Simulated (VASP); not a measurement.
# Al2SiF2 (P-3m1) in VASP: relaxation of cell and atoms with PBE

Aim: the relaxation of cell and atoms of Al2SiF2 with PBE.

All numbers are computed with VASP 6.6.1; they aren't measurements. Logs are shortened: lines on timing, memory, paths and dates and some standing lists are left out, and cuts for length are marked.

## 1. The cell of the first run

Symmetry: P-3m1, No. 164, trigonal system. The conventional cell has a = 3.500 Å, b = 3.500 Å, c = 6.600 Å, α = 90.00°, β = 90.00°, γ = 120.00°. Al (site symmetry 3m) has 4 F at 2.17 to 2.84 Å and 3 Si at 2.51 Å within 2.9 Å. Within 3.3 Å of Si (site symmetry -3m) lie 6 Al at 2.51 Å and 6 F at 3.04 Å. F (site symmetry 3m) has 4 Al at 2.17 to 2.84 Å and 3 F at 2.88 Å within 2.9 Å.

## 2. Relaxation of cell and atoms, PBE

INCAR

```
SYSTEM = Al2SiF2
  PREC = Accurate
  ENCUT = 600
  EDIFF = 1E-7
  ISMEAR = 0
  SIGMA = 0.15
  LREAL = .FALSE.
  LASPH = .TRUE.
  NELM = 120
  ALGO = Normal
  ISIF = 3
  LWAVE = .FALSE.
  LCHARG = .FALSE.
  GGA = PE
  IBRION = 2
  NSW = 36
  EDIFFG = -0.08
  GGA_COMPAT = .FALSE.
  NELMIN = 4
```

KPOINTS

```
Automatic mesh
0
G
  4 4 2
  0 0 0
```

POSCAR

```
Al2SiF2
1.0
    3.5000000000      0.0000000000      0.0000000000
   -1.7500000000      3.0310889100      0.0000000000
    0.0000000000      0.0000000000      6.6000000000
Al Si F
2 1 2
Direct
    0.6666666700      0.3333333300      0.7750000000
    0.3333333300      0.6666666700      0.2250000000
    0.0000000000      0.0000000000      0.0000000000
    0.3333333300      0.6666666700      0.6550000000
    0.6666666700      0.3333333300      0.3450000000
```

Potentials or basis: VASP PAW PBE potentials, release 64 (Al, Si, F).

Command:

```sh
> cat potpaw_PBE.64/Al/POTCAR potpaw_PBE.64/Si/POTCAR potpaw_PBE.64/F/POTCAR > POTCAR
> mpirun -np 1 vasp_std > vasp.out
```

OUTCAR:

```text
SYSTEM = Al2SiF2
   PREC = Accurate
   ENCUT = 600
   EDIFF = 1E-7
   ISMEAR = 0
   LREAL = .FALSE.
   LASPH = .TRUE.
   NELM = 120
   ISIF = 3
   GGA = PE
   IBRION = 2
   NSW = 36
   EDIFFG = -0.08
   NELMIN = 4

 ion  position               nearest neighbor table
   1  0.667  0.333  0.775-   4 2.17   4 2.17   4 2.17   3 2.51   3 2.51   3 2.51
   2  0.333  0.667  0.225-   5 2.17   5 2.17   5 2.17   3 2.51   3 2.51   3 2.51
   3  0.000  0.000  0.000-   1 2.51   2 2.51   2 2.51   1 2.51   1 2.51   2 2.51
   4  0.333  0.667  0.655-   1 2.17   1 2.17   1 2.17
   5  0.667  0.333  0.345-   2 2.17   2 2.17   2 2.17

  LATTYP: Found a hexagonal cell.
 ALAT       =     3.5000000000
 C/A-ratio  =     1.8857142857

  Lattice vectors:

 A1 = (   3.5000000000,   0.0000000000,   0.0000000000)
 A2 = (  -1.7500000000,   3.0310889100,   0.0000000000)
 A3 = (   0.0000000000,   0.0000000000,   6.6000000000)

Analysis of symmetry for initial positions (statically):
=====================================================================
 Subroutine PRICEL returns:
 Original cell was already a primitive cell.

 Routine SETGRP: Setting up the symmetry group for a
 hexagonal supercell.

 Subroutine GETGRP returns: Found 12 space group operations
 (whereof 12 operations were pure point group operations)
 out of a pool of 24 trial point group operations.

The static configuration has the point symmetry D_3d.

Analysis of symmetry for dynamics (positions and initial velocities):
=====================================================================
 Subroutine PRICEL returns:
 Original cell was already a primitive cell.

 Routine SETGRP: Setting up the symmetry group for a
 hexagonal supercell.

 Subroutine GETGRP returns: Found 12 space group operations
 (whereof 12 operations were pure point group operations)
 out of a pool of 24 trial point group operations.

The dynamic configuration has the point symmetry D_3d.

 Subroutine INISYM returns: Found 12 space group operations
 (whereof 12 operations are pure point group operations),
 and found     1 'primitive' translations

----------------------------------------------------------------------------------------

                                     Primitive cell

  volume of cell :      70.0182

  direct lattice vectors                    reciprocal lattice vectors
     3.500000000  0.000000000  0.000000000     0.285714286  0.164957220  0.000000000
    -1.750000000  3.031088910  0.000000000     0.000000000  0.329914440  0.000000000
     0.000000000  0.000000000  6.600000000     0.000000000  0.000000000  0.151515152

  length of vectors
     3.500000000  3.499999997  6.600000000     0.329914440  0.329914440  0.151515152

  position of ions in fractional coordinates (direct lattice)
     0.666666670  0.333333330  0.775000000
     0.333333330  0.666666670  0.225000000
     0.000000000  0.000000000  0.000000000
     0.333333330  0.666666670  0.655000000
     0.666666670  0.333333330  0.345000000

  ion indices of the primitive-cell ions
   primitive index   ion index
                 1           1
                 2           2
                 3           3
                 4           4
                 5           5

----------------------------------------------------------------------------------------

 KPOINTS: Automatic mesh

Automatic generation of k-mesh.
 Grid dimensions read from file:
 generate k-points for:    4    4    2

 Generating k-lattice:

  Cartesian coordinates                     Fractional coordinates (reciprocal lattice)
     0.071428571  0.041239305  0.000000000     0.250000000 -0.000000000  0.000000000
     0.000000000  0.082478610  0.000000000     0.000000000  0.250000000  0.000000000
     0.000000000  0.000000000  0.075757576     0.000000000  0.000000000  0.500000000

  Length of vectors
     0.082478610  0.082478610  0.075757576

  Shift w.r.t. Gamma in fractional coordinates (k-lattice)
     0.000000000  0.000000000  0.000000000

 Subroutine IBZKPT returns following result:
 ===========================================

 Found      8 irreducible k-points:

 Following reciprocal coordinates:
            Coordinates               Weight
  0.000000  0.000000  0.000000      1.000000
  0.250000 -0.000000  0.000000      6.000000
  0.500000 -0.000000  0.000000      3.000000
  0.250000  0.250000  0.000000      6.000000
  0.000000  0.000000  0.500000      1.000000
  0.250000 -0.000000  0.500000      6.000000
  0.500000 -0.000000  0.500000      3.000000
  0.250000  0.250000  0.500000      6.000000
   k-points           NKPTS =      8   k-points in BZ     NKDIM =      8   number of bands    NBANDS=     16
   number of dos      NEDOS =    301   number of ions     NIONS =      5
   total plane-waves  NPLWV =  42336
   dimension x,y,z NGX =    28 NGY =   28 NGZ =   54
   dimension x,y,z NGXF=    56 NGYF=   56 NGZF=  108
   ions per type =               2   1   2
   NGX,Y,Z   is equivalent  to a cutoff of  13.30, 13.30, 13.60 a.u.
   NGXF,Y,Z  is equivalent  to a cutoff of  26.60, 26.60, 27.20 a.u.
 SYSTEM =  Al2SiF2
   PREC   = accura    normal or accurate (medium, high low for compatibility)
   ISTART =      0    job   : 0-new  1-cont  2-samecut
   ICHARG =      2    charge: 1-file 2-atom 10-const
   ISPIN  =      1    spin polarized calculation?
   LNONCOLLINEAR =      F non collinear calculations
   LSORBIT =      F    spin-orbit coupling
   LASPH  =      T    aspherical Exc in radial PAW
   ENCUT  =  600.0 eV  44.10 Ry    6.64 a.u.   6.99  6.99 13.18*2*pi/ulx,y,z
   NELM   =    120;   NELMIN=  4; NELMDL= -5     # of ELM steps
   EDIFF  = 0.1E-06   stopping-criterion for ELM
   LREAL  =      F    real-space projection
   EDIFFG = -.8E-01   stopping-criterion for IOM
   NSW    =     36    number of steps for IOM
   IBRION =      2    ionic relax: 0-MD 1-quasi-New 2-CG
   NFREE  =      1    steps in history (QN), initial steepest desc. (CG)
   ISIF   =      3    stress and relaxation
   ISYM   =      2    0-nonsym 1-usesym 2-fastsym
   POTIM  = 0.5000    time-step for ionic-motion
   TEBEG  =    0.0;   TEEND  =   0.0 temperature during run
   PSTRESS=    0.0 pullay stress
   NELECT =      24.0000    total number of electrons
   NUPDOWN=      -1.0000    fix difference up-down
   EMIN   =  10.00;   EMAX   =-10.00  energy-range for DOS
   EFERMI =   0.00;   METHOD = LEGACY
   ISMEAR =     0;   SIGMA  =   0.15  broadening in eV -4-tet -1-fermi 0-gaus
   EFERMI_NEDOS =   21; number of points for ismear=-14 and -15
   IALGO  =     38    algorithm
   IMIX   =      4    mixing-type and parameters
     AMIX     =   0.40;   BMIX     =  1.00
     AMIX_MAG =   1.60;   BMIX_MAG =  1.00
  volume/ion in A,a.u.               =      14.00        94.50
  Fermi-wavevector in a.u.,A,eV,Ry     =   1.145711  2.165080 17.859733  1.312653
  Thomas-Fermi vector in A             =   2.282398
   LORBIT       =      0    0 simple, 1 ext, 2 COOP (PROOUT), +10 PAW based schemes
   GGA     = PE    functional components
   LHFCALC =     F    Hartree Fock is set to
   AEXX    =    0.0000 exact exchange contribution
   IVDW    =     0    specifies the selected vdW correction
   LEPSILON=     F    determine dielectric tensor
   LRPA    =     F    only Hartree local field effects (RPA)
 conjugate gradient relaxation of ions
 non-spin polarized calculation
 Gauss-broadening in eV      SIGMA  =   0.15
  energy-cutoff  :      600.00
  volume of cell :       70.02
 maximum number of plane-waves:      2347
 NGX is ok and might be reduce to    28

--------------------------------------- Ionic step        1  -------------------------------------------

 number of electron      23.9999993 magnetization

 Free energy of the ion-electron system (eV)
  ---------------------------------------------------
  ext. energy  EPLUGINS =         0.00000000
  ---------------------------------------------------
  free energy    TOTEN  =       -22.02164447 eV

  energy without entropy =      -21.98479342  energy(sigma->0) =      -22.00321894

------------------------ aborting loop because EDIFF is reached ----------------------------------------

  FORCE on cell =-STRESS in cart. coord.  units (eV):
  Direction    XX          YY          ZZ          XY          YZ          ZX
  --------------------------------------------------------------------------------------
  -------------------------------------------------------------------------------------
  Total        0.4959132      0.4959132      5.1127246      0.0000000     -0.0000000      0.0000000
  in kB       11.3476418     11.3476418    116.9909658      0.0000000     -0.0000000      0.0000000
  external PRESSURE =      46.5620831 kB  Pullay stress =       0.0000000 kB
[... 98 lines left out ...]
  FREE ENERGIE OF THE ION-ELECTRON SYSTEM (eV)
  ---------------------------------------------------
  free  energy   TOTEN  =       -22.3127735341 eV

  energy  without entropy=      -22.2906836831  energy(sigma->0) =      -22.30172861

 E-fermi :   6.9019     XC(G=0):  -9.8412

 val. band max:        6.1897204313   @ k =   0.2500  -0.0000   0.0000
 cond. band min:       6.9062002042   @ k =   0.2500   0.2500   0.5000
 fundamental gap:      0.7164797729
 Fermi energy:         6.9019074614

 k-point     1 :       0.0000    0.0000    0.0000
  band No.  band energies     occupation
      1     -19.3681      2.00000
      2     -19.0564      2.00000
      3      -4.9821      2.00000
      4      -1.9565      2.00000
      5      -0.8678      2.00000
      6      -0.6176      2.00000
[... 8 lines left out ...]
     15      11.9599      0.00000
     16      11.9599      0.00000
[... 116 lines left out ...]
  band No.  band energies     occupation
      1     -19.1113      2.00000
      2     -19.0074      2.00000
      3      -2.7396      2.00000
      4      -2.1146      2.00000
      5      -1.4325      2.00000
      6      -1.3066      2.00000
[... 8 lines left out ...]
     15       9.2411      0.00000
     16      10.6316      0.00000

[... ionic steps 4 to 12 ...]

--------------------------------------- Ionic step       13  -------------------------------------------

 number of electron      23.9999990 magnetization

------------------------ aborting loop because EDIFF is reached ----------------------------------------

  FORCE on cell =-STRESS in cart. coord.  units (eV):
  Direction    XX          YY          ZZ          XY          YZ          ZX
  --------------------------------------------------------------------------------------
  -------------------------------------------------------------------------------------
  Total        0.3384859      0.3384859     -0.2753193      0.0000000      0.0000000      0.0000000
  in kB        8.0687367      8.0687367     -6.5629882      0.0000000      0.0000000      0.0000000
  external PRESSURE =       3.1914951 kB  Pullay stress =       0.0000000 kB
[... 63 lines left out ...]
  energy  without entropy=      -23.0430062339  energy(sigma->0) =      -23.04900716

--------------------------------------- Ionic step       15  -------------------------------------------

 number of electron      24.0000031 magnetization

 Free energy of the ion-electron system (eV)
  ---------------------------------------------------
  ext. energy  EPLUGINS =         0.00000000
  ---------------------------------------------------
  free energy    TOTEN  =       -23.06717309 eV

  energy without entropy =      -23.05373790  energy(sigma->0) =      -23.06045549

 E-fermi :   7.4306     XC(G=0): -10.0316

 val. band max:        7.2787721116   @ k =   0.0000   0.0000   0.5000
 cond. band min:       7.5503014073   @ k =   0.2500   0.2500   0.5000
 fundamental gap:      0.2715292957
 Fermi energy:         7.4305703111

 k-point     1 :       0.0000    0.0000    0.0000
  band No.  band energies     occupation
      1     -19.3584      2.00000
      2     -19.1842      2.00000
      3      -5.1539      2.00000
      4      -2.3892      2.00000
      5      -1.1665      2.00000
      6      -0.1480      2.00000
[... 8 lines left out ...]
     15      12.1973      0.00000
     16      15.8930      0.00000
[... 163 lines left out ...]
  FREE ENERGIE OF THE ION-ELECTRON SYSTEM (eV)
  ---------------------------------------------------
  free  energy   TOTEN  =       -23.0671730889 eV

  energy  without entropy=      -23.0537378999  energy(sigma->0) =      -23.06045549

 reached required accuracy - stopping structural energy minimisation
```

Wall time 2.3 min (1 thread of Intel Xeon 8481C, shared host); peak memory 0.2 GiB.

What came out:

| Property | Result |
| --- | --- |
| Free energy | -23.0672 eV |
| Relaxed volume | 13.69 Å³/atom |
| Relaxed cell | a = 3.064 Å, b = 3.064 Å, c = 8.422 Å, α = 90.00°, β = 90.00°, γ = 120.00° |
| Space group after relaxing (to 0.1 Å) | P-3m1 (No. 164) |
| Energy gained by relaxing | 209.1 meV/atom |
| Ionic steps | 15 |
| Pressure after relaxing | 0.2 GPa |
| Largest force after relaxing | 0.023 eV/Å |
| Band gap on the k mesh | zero (bands 12 and 13 overlap by 0.68 eV) |

Forces on the atoms (eV/Å):
```
Al   0.000  0.000 -0.023
Al   0.000  0.000  0.023
Si   0.000  0.000  0.000
F    0.000  0.000  0.023
F    0.000  0.000 -0.023
```

Stress tensor (GPa, compression positive):
```
0.16 0.00 0.00
0.00 0.16 0.00
0.00 0.00 0.39
```

Step by step:
```csv
step,energy change (eV),largest force (eV/Å),pressure (GPa),volume (Å³)
1,0.0000,1.0602,4.66,70.02
2,-0.2517,0.3859,-1.44,74.18
3,-0.2911,0.2397,-4.27,76.69
4,-0.5027,0.0934,-3.50,74.41
5,-0.6131,0.1761,-2.50,72.76
6,-0.9165,0.2271,-0.72,69.22
7,-0.3952,0.8582,5.14,61.34
8,-0.9436,0.6975,0.28,66.37
9,-0.9634,0.3538,-0.24,67.56
10,-0.9633,0.4133,-0.15,67.36
11,-0.9939,0.2999,0.27,66.88
12,-1.0070,0.3673,0.83,66.34
13,-1.0296,0.1704,0.32,67.21
14,-1.0334,0.2427,0.05,67.70
15,-1.0455,0.0231,0.23,68.47
```

Final structure:
```xyz
5
Lattice="3.0639 0.0000 0.0000 -1.5320 2.6534 0.0000 0.0000 0.0000 8.4222" Properties=species:S:1:pos:R:3 pbc="T T T"
Al    1.5320    0.8845    6.5196
Al    0.0000    1.7690    1.9026
Si    0.0000    0.0000    0.0000
F     0.0000    1.7690    5.3846
F     1.5320    0.8845    3.0376
```

Levels at points of the mesh, in eV from the Fermi level:
| k point | band 9 | band 10 | band 11 | band 12 | band 13 | band 14 | band 15 | band 16 |
| --- | --- | --- | --- | --- | --- | --- | --- | --- |
| (0.00, 0.00, 0.00) | -7.48 | -5.84 | -2.70 | 0.80 | 3.51 | 4.77 | 4.77 | 8.46 |
| (0.50, 0.00, 0.00) | -7.30 | -6.12 | -3.81 | -1.87 | 1.44 | 1.70 | 2.40 | 4.21 |
| (0.00, 0.00, 0.50) | -7.48 | -6.53 | -1.87 | -0.15 | 4.34 | 4.77 | 4.77 | 7.24 |
| (0.50, 0.00, 0.50) | -7.55 | -6.17 | -3.70 | -1.87 | 1.44 | 1.61 | 2.56 | 4.27 |

Caveat: the k points lie up to 0.59 Å⁻¹ apart in the final cell, too coarse for converged energies and pressures of a metal; a cell axis changed by over 15 % at a fixed basis, so the end point is rough.

The gap in the log of VASP goes by the Fermi energy; the results here count the filled bands.